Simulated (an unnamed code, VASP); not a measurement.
**ZnS: VASP beside the unnamed code**

```xyz
2
Lattice="0.0000 2.7046 2.7046 2.7046 0.0000 2.7046 2.7046 2.7046 0.0000" Properties=species:S:1:pos:R:3 pbc="T T T"
Zn    0.0000    0.0000    0.0000
S     4.0570    4.0570    4.0570
```

Alike in both runs: task single point; functional PBE-based global hybrid with a share of 0.35 of exact exchange; k mesh 4 × 4 × 4; occupations gaussian, width 0.05 eV; no spin polarisation.

|  | VASP | unnamed code |
| --- | --- | --- |
| version | VASP 6.6.1 | unnamed code |
| potentials or method | VASP PAW PBE potentials, release 64 (Zn, S) | scalar-relativistic, plane waves, PAW |
| plane-wave cutoff (eV) | 520 | 420 |
| valence electrons in the cell | 18 | 18 |

```tsv
	VASP	unnamed code	unnamed code less VASP
gap on the k mesh at the Fermi level (eV)	4.87	4.83	-0.039
least direct gap on the mesh (eV)	4.87	4.83	-0.039
pressure (GPa)	0.2	0.4	+0.22
```

VASP's potentials were made for PBE, not for PBE-based global hybrid. With one functional, cell and mesh, what is left measures potentials, basis and numerics. The unnamed code's warnings: stress exchange threshold loose, stress scf threshold loose.

The k mesh is coarse, so the values compare programs but aren't converged.

Cost of the runs:

- unnamed code: 3.4 s of wall time on 4 threads of an Arm Neoverse V2, started by `dft run input.yaml --threads 4 --pin off --max-ram 8192MiB --backend cpu --events-out ev --progress --plain --runs-dir out`.

Each time is that of a single run on a host shared with other jobs, which can slow it. A run may also have computed things that aren't shown. The unnamed code was a development build. These times show the scale of the cost.
